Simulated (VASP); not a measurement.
ScAl4N:

```
Sc Al N
1.0
     0.00000    3.79217    3.79217
     3.79217    0.00000    3.79217
     3.79217    3.79217    0.00000
Sc Al N
1 4 1
Direct
  0.75000 0.75000 0.75000
  0.14600 0.14600 0.14600
  0.14600 0.14600 0.56199
  0.14600 0.56199 0.14600
  0.56199 0.14600 0.14600
  0.00000 0.00000 0.00000
```

The cell was generated, and may not be a known phase.

Base run:

| Property | Result |
| --- | --- |
| Program | VASP 6.6.1 |
| Functional | PBE |
| Potentials or basis | VASP PAW PBE potentials, release 64 (Sc_sv, Al, N) |
| Cutoff | 600 eV |
| k mesh | 4 × 4 × 4 |
| Occupations | gaussian, width 0.1 eV |
| Spin | no spin polarisation |

Its results: pressure 17.7 GPa; largest force 6.884 eV/Å.

Question: The run is repeated on the same cell with these changes: spin from no spin polarisation to collinear spin, ferromagnetic start; further incar settings from ALGO = Normal; EDIFF = 1e-06; NBANDS = 23 to ALGO = Normal; EDIFF = 1e-06; NBANDS = 27. What comes out?

Answer: Pressure 17.8 GPa; net moment 0.98 μB per cell; site moments Sc +0.31; Al +0.02; N +0.02 μB; largest force 6.855 eV/Å.

Caveats: the cell stands under pressure; forces of over 1 eV/Å act on the atoms, so gaps and moduli don't describe the material at rest; a moment this small can come from the mesh or the smearing (at least some runs).

Run times: of two timed runs behind this (PBE single point; inputs of 6 atoms), the shorter needed 47 s of wall time and the longer 1.8 min, on one MPI rank of Intel Xeon 8481C. Launch command: `mpirun -np 1 vasp_std > vasp.out`. The hosts were shared with other jobs, which can slow a run.
